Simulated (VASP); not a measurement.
LiW16 (a cell with a defect), 17 atoms in the cell. The cell holds a defect, 17 atoms: a = 6.320 Å, b = 6.320 Å, c = 6.320 Å, α = 90.00°, β = 90.00°, γ = 90.00°. 

```yaml
Program: VASP 6.6.1
Task: single point
Functional: PBE
Potentials_or_basis: VASP PAW PBE potentials, release 64 (W_sv, Li_sv)
Cutoff: 520 eV
k_mesh: 2 × 2 × 2
Occupations: fermi-dirac, width 0.1 eV
Spin: no spin polarisation
Dipole_correction: no
Further_INCAR_settings: LREAL = Auto; ALGO = Normal; EDIFF = 1e-06; NBANDS = 128
```

Potentials or basis: VASP PAW PBE potentials, release 64 (W_sv, Li_sv).

Launch:

```bash
$ cat potpaw_PBE.64/W_sv/POTCAR potpaw_PBE.64/Li_sv/POTCAR > POTCAR
$ mpirun -np 1 vasp_std > vasp.out
```

Hardware: 1 thread of Intel Xeon 8481C (shared host).

**Question.** Estimate the wall time of this run.

**Answer.** Wall time 9.7 min on 1 thread of Intel Xeon 8481C, with other jobs on the host, peak memory 0.42 GiB. Counts: scf iterations 17, k points 8.
